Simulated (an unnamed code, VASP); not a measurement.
**Ba: VASP beside the unnamed code**

INCAR

```
SYSTEM = Ba
ALGO     = Normal         ! electronic algorithm
EDIFF    = 1E-8           ! SCF threshold, eV
ENCUT    = 520            ! plane-wave cutoff, eV
GGA      = PE             ! functional
ISIF     = 2              ! what is computed and relaxed
ISMEAR   = -1             ! smearing method
LASPH    = .True.         ! aspherical terms in the spheres
LCHARG   = .False.        ! write CHGCAR
LEFG     = .True.       
LREAL    = .False.        ! projectors in reciprocal space
LWAVE    = .False.        ! write WAVECAR
NBANDS   = 11             ! bands
NELM     = 80             ! most SCF steps
PREC     = Accurate       ! precision mode
SIGMA    = 0.05           ! smearing width, eV
```

The input KPOINTS:

```
k-points
0
Gamma
  9 9 9
  0 0 0
```

The input POSCAR:

```
Ba
1.0
    0.0000000000      3.2326650028      3.2326650028
    3.2326650028      0.0000000000      3.2326650028
    3.2326650028      3.2326650028      0.0000000000
Ba
1
Direct
    0.0000000000      0.0000000000      0.0000000000
```

Input for the unnamed code:

```yaml
crystal:
  lattice:
    - [0.0, 3.2326650028, 3.2326650028]
    - [3.2326650028, 0.0, 3.2326650028]
    - [3.2326650028, 3.2326650028, 0.0]
  atoms:
    - { symbol: Ba, position: [0.0, 0.0, 0.0] }
kpoints:
  mp_grid: { grid: [9, 9, 9] }
  band_path:
    path:
      - [0.0, 0.0, 0.0]
      - [0.5, 0.0, 0.5]
      - [0.625, 0.25, 0.625]
      - [0.375, 0.375, 0.75]
      - [0.0, 0.0, 0.0]
      - [0.5, 0.5, 0.5]
      - [0.5, 0.25, 0.75]
      - [0.5, 0.0, 0.5]
    npoints: 5
scf:
  occupations: { method: fermi_dirac, width: 0.05 }
hamiltonian:
  xc: pbe
  pseudopotentials: { kind: paw }
output:
  forces: true
  stress: true
  eigenvalues: true
  efg: { contact_densities: true }
```

Alike in both runs: task electric field gradients; functional PBE; k mesh 9 × 9 × 9; occupations fermi-dirac, width 0.05 eV; no spin polarisation.

|  | VASP | unnamed code |
| --- | --- | --- |
| version | VASP 6.6.1 | unnamed code |
| potentials or method | VASP PAW PBE potentials, release 64 (Ba_sv) | PAW with the unnamed code's default frozen-core files, scalar-relativistic |
| plane-wave cutoff (eV) | 520 | 420 |
| valence electrons in the cell | 10 | 10 |

```tsv
	VASP	unnamed code	unnamed code less VASP
pressure (GPa)	-0.4	-0.4	-0.03
```

The functional is the same, so the differences come from potentials, cutoffs and numerics.

Neither program's run includes spin-orbit coupling.
